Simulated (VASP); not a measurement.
# KYSe2 (P1) in VASP: single point with PBE

Aim: the single point of KYSe2 with PBE.

Everything below comes from runs of VASP 6.6.1. Logs are shortened: lines on timing, memory, paths and dates and some standing lists are left out, and cuts for length are marked.

### Step 1. The cell of the first run

The typed cell holds 16 atoms: a = 8.714 Å, b = 8.714 Å, c = 5.919 Å, α = 90.00°, β = 90.00°, γ = 90.00°.

### Step 2. Single point, PBE

Input file INCAR:

```
  PREC = Accurate
  ENCUT = 520
  EDIFF = 1E-6
  ISMEAR = -1
  SIGMA = 0.19
  LREAL = Auto
  LASPH = True
  NELM = 100
  ALGO = Normal
  ISIF = 2
  LWAVE = False
  LCHARG = False
  GGA = PE
  NBANDS = 78
```

Input file KPOINTS:

```
Automatic mesh
0
Gamma
  2 2 2
```

Input file POSCAR:

```
KYSe2
1.0
    8.7141910000      0.0000000000      0.0000000000
    0.0000000000      8.7141910000      0.0000000000
    0.0000000000      0.0000000000      5.9190140000
K Se Y
4 8 4
Direct
   -0.0145762240     -0.0221376832     -0.0357794389
   -0.0043662114      0.4894099751      0.0232265036
    0.5029871390     -0.0225159169      0.0026680119
    0.5258958634      0.5279265740      0.0454024944
   -0.0007207783      0.0310476325      0.5147676623
    0.2832688657      0.2369090831     -0.0289803335
    0.0368257937      0.5100743144      0.5071135159
    0.2287013218      0.7489850750      0.0024588555
    0.4867163228      0.0187927944      0.5370085288
    0.7539048662      0.2636605050      0.0403100922
    0.4984108106      0.4931560486      0.5502874296
    0.7431415033      0.7265860939     -0.0128487616
    0.2340321666      0.2578994424      0.4325989092
    0.2472597858      0.7635042656      0.5429324884
    0.7152673151      0.2314804667      0.4603751571
    0.7852462724      0.6691572402      0.5273075887
```

Potentials or basis: VASP PAW PBE potentials, release 64 (K_sv, Se, Y_sv).

Run with:

```console
$ cat potpaw_PBE.64/K_sv/POTCAR potpaw_PBE.64/Se/POTCAR potpaw_PBE.64/Y_sv/POTCAR > POTCAR
$ mpirun -np 1 vasp_std > vasp.out
```

OUTCAR:

```text
PREC = Accurate
   ENCUT = 520
   EDIFF = 1E-6
   ISMEAR = -1
   LREAL = Auto
   LASPH = True
   NELM = 100
   ISIF = 2
   GGA = PE

 ion  position               nearest neighbor table
   1  0.985  0.978  0.964-   5 2.70   8 2.92  12 3.04  10 3.24   5 3.29  14 3.86
   2  0.996  0.489  0.023-  10 2.88   7 2.89  12 3.03   8 3.04   7 3.08  13 3.78  16 3.80  16 3.84

   3  0.503  0.977  0.003-   9 2.78   6 2.97  12 3.03   8 3.11   9 3.19  15 3.96  14 3.98
   4  0.526  0.528  0.045-  12 2.59  11 2.96  11 3.01  10 3.04   8 3.24  16 3.84  15 3.93  16 4.00

   5  0.999  0.031  0.515-   1 2.70  13 2.89  15 3.05  14 3.18   1 3.29
   6  0.283  0.237  0.971-  13 2.77   3 2.97  13 3.22
   7  0.037  0.510  0.507-  16 2.60  13 2.82  14 2.88   2 2.89   2 3.08
   8  0.229  0.749  0.002-  14 2.73   1 2.92   2 3.04   3 3.11  14 3.21   4 3.24
   9  0.487  0.019  0.537-  15 2.76   3 2.78  14 3.05  13 3.09   3 3.19
  10  0.754  0.264  0.040-  15 2.52   2 2.88   4 3.04   1 3.24  15 3.46
  11  0.498  0.493  0.550-  16 2.94   4 2.96  15 3.01   4 3.01  13 3.16  14 3.22
  12  0.743  0.727  0.987-   4 2.59  16 2.79   2 3.03   3 3.03   1 3.04  16 3.26
  13  0.234  0.258  0.433-   6 2.77   7 2.82   5 2.89   9 3.09  11 3.16   6 3.22   2 3.78  15 4.20

  14  0.247  0.764  0.543-   8 2.73   7 2.88   9 3.05   5 3.18   8 3.21  11 3.22   1 3.86   3 3.98
                            16 4.11
  15  0.715  0.231  0.460-  10 2.52   9 2.76  11 3.01   5 3.05  10 3.46  16 3.88   4 3.93   3 3.96
                            13 4.20
  16  0.785  0.669  0.527-   7 2.60  12 2.79  11 2.94  12 3.26   2 3.80   2 3.84   4 3.84  15 3.88
                             4 4.00  14 4.11

  LATTYP: Found a simple tetragonal cell.
 ALAT       =     8.7141910000
 C/A-ratio  =     0.6792384973

  Lattice vectors:

 A1 = (   8.7141910000,   0.0000000000,   0.0000000000)
 A2 = (   0.0000000000,   8.7141910000,   0.0000000000)
 A3 = (   0.0000000000,   0.0000000000,   5.9190140000)

Analysis of symmetry for initial positions (statically):
=====================================================================
 Subroutine PRICEL returns:
 Original cell was already a primitive cell.

 Routine SETGRP: Setting up the symmetry group for a
 simple tetragonal supercell.

 Subroutine GETGRP returns: Found  1 space group operations
 (whereof  1 operations were pure point group operations)
 out of a pool of 16 trial point group operations.

The static configuration has the point symmetry C_1 .

Analysis of symmetry for dynamics (positions and initial velocities):
=====================================================================
 Subroutine PRICEL returns:
 Original cell was already a primitive cell.

 Routine SETGRP: Setting up the symmetry group for a
 simple tetragonal supercell.

 Subroutine GETGRP returns: Found  1 space group operations
 (whereof  1 operations were pure point group operations)
 out of a pool of 16 trial point group operations.

The dynamic configuration has the point symmetry C_1 .

 Subroutine INISYM returns: Found  1 space group operations
 (whereof  1 operations are pure point group operations),
 and found     1 'primitive' translations

----------------------------------------------------------------------------------------

                                     Primitive cell

  volume of cell :     449.4729

  direct lattice vectors                    reciprocal lattice vectors
     8.714191000  0.000000000  0.000000000     0.114755346  0.000000000  0.000000000
     0.000000000  8.714191000  0.000000000     0.000000000  0.114755346  0.000000000
     0.000000000  0.000000000  5.919014000     0.000000000  0.000000000  0.168947058

  length of vectors
     8.714191000  8.714191000  5.919014000     0.114755346  0.114755346  0.168947058

  position of ions in fractional coordinates (direct lattice)
     0.985423776  0.977862317  0.964220561
     0.995633789  0.489409975  0.023226504
     0.502987139  0.977484083  0.002668012
     0.525895863  0.527926574  0.045402494
     0.999279222  0.031047632  0.514767662
     0.283268866  0.236909083  0.971019666
[... 8 lines left out ...]
     0.715267315  0.231480467  0.460375157
     0.785246272  0.669157240  0.527307589

  ion indices of the primitive-cell ions
   primitive index   ion index
                 1           1
                 2           2
                 3           3
                 4           4
                 5           5
                 6           6
[... 8 lines left out ...]
                15          15
                16          16

----------------------------------------------------------------------------------------

 KPOINTS: Automatic mesh

Automatic generation of k-mesh.
 Grid dimensions read from file:
 generate k-points for:    2    2    2

 Generating k-lattice:

  Cartesian coordinates                     Fractional coordinates (reciprocal lattice)
     0.057377673  0.000000000  0.000000000     0.500000000  0.000000000  0.000000000
     0.000000000  0.057377673  0.000000000     0.000000000  0.500000000  0.000000000
     0.000000000  0.000000000  0.084473529     0.000000000  0.000000000  0.500000000

  Length of vectors
     0.057377673  0.057377673  0.084473529

  Shift w.r.t. Gamma in fractional coordinates (k-lattice)
     0.000000000  0.000000000  0.000000000

 Subroutine IBZKPT returns following result:
 ===========================================

 Found      8 irreducible k-points:

 Following reciprocal coordinates:
            Coordinates               Weight
  0.000000  0.000000  0.000000      1.000000
  0.500000  0.000000  0.000000      1.000000
  0.000000  0.500000  0.000000      1.000000
  0.500000  0.500000  0.000000      1.000000
  0.000000  0.000000  0.500000      1.000000
  0.500000  0.000000  0.500000      1.000000
  0.000000  0.500000  0.500000      1.000000
  0.500000  0.500000  0.500000      1.000000
   k-points           NKPTS =      8   k-points in BZ     NKDIM =      8   number of bands    NBANDS=     78
   number of dos      NEDOS =    301   number of ions     NIONS =     16
   total plane-waves  NPLWV = 235200
   dimension x,y,z NGX =    70 NGY =   70 NGZ =   48
   dimension x,y,z NGXF=   140 NGYF=  140 NGZF=   96
   ions per type =               4   8   4
   NGX,Y,Z   is equivalent  to a cutoff of  13.35, 13.35, 13.48 a.u.
   NGXF,Y,Z  is equivalent  to a cutoff of  26.71, 26.71, 26.96 a.u.
 SYSTEM =  unknown system
   PREC   = accura    normal or accurate (medium, high low for compatibility)
   ISTART =      0    job   : 0-new  1-cont  2-samecut
   ICHARG =      2    charge: 1-file 2-atom 10-const
   ISPIN  =      1    spin polarized calculation?
   LNONCOLLINEAR =      F non collinear calculations
   LSORBIT =      F    spin-orbit coupling
   LASPH  =      T    aspherical Exc in radial PAW
   ENCUT  =  520.0 eV  38.22 Ry    6.18 a.u.  16.20 16.20 11.01*2*pi/ulx,y,z
   NELM   =    100;   NELMIN=  2; NELMDL= -5     # of ELM steps
   EDIFF  = 0.1E-05   stopping-criterion for ELM
   LREAL  =      T    real-space projection
   EDIFFG = 0.1E-04   stopping-criterion for IOM
   NSW    =      0    number of steps for IOM
   IBRION =     -1    ionic relax: 0-MD 1-quasi-New 2-CG
   NFREE  =      0    steps in history (QN), initial steepest desc. (CG)
   ISIF   =      2    stress and relaxation
   ISYM   =      2    0-nonsym 1-usesym 2-fastsym
   POTIM  = 0.5000    time-step for ionic-motion
   TEBEG  =    0.0;   TEEND  =   0.0 temperature during run
   PSTRESS=    0.0 pullay stress
   NELECT =     128.0000    total number of electrons
   NUPDOWN=      -1.0000    fix difference up-down
   EMIN   =  10.00;   EMAX   =-10.00  energy-range for DOS
   EFERMI =   0.00;   METHOD = LEGACY
   ISMEAR =    -1;   SIGMA  =   0.19  broadening in eV -4-tet -1-fermi 0-gaus
   EFERMI_NEDOS =   21; number of points for ismear=-14 and -15
   IALGO  =     38    algorithm
   IMIX   =      4    mixing-type and parameters
     AMIX     =   0.40;   BMIX     =  1.00
     AMIX_MAG =   1.60;   BMIX_MAG =  1.00
  volume/ion in A,a.u.               =      28.09       189.57
  Fermi-wavevector in a.u.,A,eV,Ry     =   1.077069  2.035366 15.783823  1.160078
  Thomas-Fermi vector in A             =   2.212971
   LORBIT       =      0    0 simple, 1 ext, 2 COOP (PROOUT), +10 PAW based schemes
   GGA     = PE    functional components
   LHFCALC =     F    Hartree Fock is set to
   AEXX    =    0.0000 exact exchange contribution
   IVDW    =     0    specifies the selected vdW correction
   LEPSILON=     F    determine dielectric tensor
   LRPA    =     F    only Hartree local field effects (RPA)
 non-spin polarized calculation
  energy-cutoff  :      520.00
  volume of cell :      449.47
 maximum number of plane-waves:     12120
 NGX is ok and might be reduce to    70
   NGX = 33   NGY = 33   NGZ = 23

 number of electron     127.9999999 magnetization

 Free energy of the ion-electron system (eV)
  ---------------------------------------------------
  ext. energy  EPLUGINS =         0.00000000
  ---------------------------------------------------
  free energy    TOTEN  =       -78.50265134 eV

  energy without entropy =      -78.32356313  energy(sigma->0) =      -78.41310724

 E-fermi :   2.4420     XC(G=0):  -8.9196

 val. band max:        1.9464937009   @ k =   0.0000   0.0000   0.0000
 cond. band min:       2.8013959901   @ k =   0.0000   0.0000   0.0000
 fundamental gap:      0.8549022892
 Fermi energy:         2.4419812610

 k-point     1 :       0.0000    0.0000    0.0000
  band No.  band energies     occupation
      1     -41.4283      2.00000
      2     -41.4136      2.00000
      3     -40.9003      2.00000
      4     -40.7677      2.00000
      5     -26.7505      2.00000
      6     -26.5109      2.00000
[... 68 lines left out ...]
     75       4.9029      0.00000
     76       5.0091      0.00000

 k-point     2 :       0.5000    0.0000    0.0000
  band No.  band energies     occupation
      1     -41.4282      2.00000
      2     -41.4136      2.00000
      3     -40.9003      2.00000
      4     -40.7677      2.00000
      5     -26.7505      2.00000
      6     -26.5105      2.00000
[... 466 lines left out ...]
 k-point     8 :       0.5000    0.5000    0.5000
  band No.  band energies     occupation
      1     -41.4282      2.00000
      2     -41.4136      2.00000
      3     -40.9003      2.00000
      4     -40.7677      2.00000
      5     -26.7501      2.00000
      6     -26.5100      2.00000
[... 68 lines left out ...]
     75       5.2323      0.00000
     76       5.2701      0.00000
 [bands above 76 left out]

------------------------ aborting loop because EDIFF is reached ----------------------------------------

  FORCE on cell =-STRESS in cart. coord.  units (eV):
  Direction    XX          YY          ZZ          XY          YZ          ZX
  --------------------------------------------------------------------------------------
  -------------------------------------------------------------------------------------
  Total        8.6101730      8.2989202     10.4182894      1.3453843     -1.7487250     -0.2003863
  in kB       30.6915587     29.5820765     37.1367149      4.7957156     -6.2334514     -0.7142907
  external PRESSURE =      32.4701167 kB  Pullay stress =       0.0000000 kB

 VOLUME and BASIS-vectors are now :
 -----------------------------------------------------------------------------
  energy-cutoff  :      520.00
  volume of cell :      449.47
      direct lattice vectors                 reciprocal lattice vectors
     8.714191000  0.000000000  0.000000000     0.114755346  0.000000000  0.000000000
     0.000000000  8.714191000  0.000000000     0.000000000  0.114755346  0.000000000
     0.000000000  0.000000000  5.919014000     0.000000000  0.000000000  0.168947058

 POSITION                                       TOTAL-FORCE (eV/Angst)
 -----------------------------------------------------------------------------------
      8.58717      8.52128      5.70724        -0.226679      0.673406      1.873018
      8.67614      4.26481      0.13748         0.749593     -0.208716     -0.727617
      4.38313      8.51798      0.01579         0.253244      0.018742      1.085514
      4.58276      4.60045      0.26874        -2.329566     -1.585993      0.132968
      8.70791      0.27055      3.04692         0.143875     -0.233371     -1.737921
      2.46846      2.06447      5.74748        -0.756830      0.635273      0.564182
[... 8 lines left out ...]
      6.23298      2.01716      2.72497        -0.000895     -0.570691      1.486917
      6.84279      5.83116      3.12114        -1.556945      1.507280      0.138393
 -----------------------------------------------------------------------------------
    total drift:                                0.008830     -0.009516      0.004438

  FREE ENERGIE OF THE ION-ELECTRON SYSTEM (eV)
  ---------------------------------------------------
  free  energy   TOTEN  =       -78.5026513400 eV

  energy  without entropy=      -78.3235631301  energy(sigma->0) =      -78.41310724
```

Run time: 18 min. Hardware: 1 thread of Intel Xeon 8259CL, shared host; peak memory 0.64 GiB.

Results:

```
Free energy            : -78.5027 eV
Pressure               : 3.2 GPa
Largest force          : 2.821 eV/Å
Band gap on the k mesh : 0.85 eV
```

Forces on the atoms (eV/Å):
```
K   -0.227  0.673  1.873
K    0.750 -0.209 -0.728
K    0.253  0.019  1.086
K   -2.330 -1.586  0.133
Se   0.144 -0.233 -1.738
Se  -0.757  0.635  0.564
Se   0.271 -0.418  0.413
Se   0.587 -0.263  0.110
Se  -0.394 -0.261 -1.444
Se  -0.150 -0.520 -1.104
Se   0.315  0.118 -0.546
Se   1.820  1.402 -0.369
Y    0.720 -0.806  0.319
Y    0.556  0.512 -0.194
Y   -0.001 -0.571  1.487
Y   -1.557  1.507  0.138
```

Levels at points of the mesh, in eV from the valence-band top:
| k point | band 60 | band 61 | band 62 | band 63 | band 64 | band 65 | band 66 | band 67 | band 68 | band 69 |
| --- | --- | --- | --- | --- | --- | --- | --- | --- | --- | --- |
| (0.00, 0.00, 0.00) | -0.66 | -0.58 | -0.39 | -0.10 | 0.00 | 0.85 | 1.36 | 1.41 | 1.63 | 2.21 |
| (0.50, 0.00, 0.00) | -0.85 | -0.60 | -0.50 | -0.38 | -0.10 | 1.23 | 1.49 | 1.52 | 1.80 | 1.93 |
| (0.00, 0.50, 0.00) | -0.78 | -0.55 | -0.46 | -0.42 | -0.17 | 1.22 | 1.63 | 1.69 | 1.82 | 2.07 |
| (0.50, 0.50, 0.00) | -0.72 | -0.56 | -0.47 | -0.31 | -0.24 | 1.47 | 1.50 | 1.67 | 1.78 | 1.85 |
| (0.00, 0.00, 0.50) | -0.86 | -0.77 | -0.68 | -0.26 | -0.21 | 0.87 | 1.59 | 2.17 | 2.48 | 2.63 |
| (0.50, 0.00, 0.50) | -0.79 | -0.78 | -0.63 | -0.39 | -0.30 | 1.17 | 1.46 | 2.38 | 2.50 | 2.59 |
| (0.00, 0.50, 0.50) | -0.81 | -0.77 | -0.66 | -0.42 | -0.29 | 1.20 | 1.82 | 2.38 | 2.46 | 2.66 |
| (0.50, 0.50, 0.50) | -0.89 | -0.75 | -0.68 | -0.46 | -0.37 | 1.51 | 1.72 | 2.29 | 2.47 | 2.54 |

Caveat: the k points lie up to 0.53 Å⁻¹ apart; the atoms stand as in a frame of molecular dynamics; forces of over 1 eV/Å act on the atoms, so gaps and moduli don't describe the material at rest.
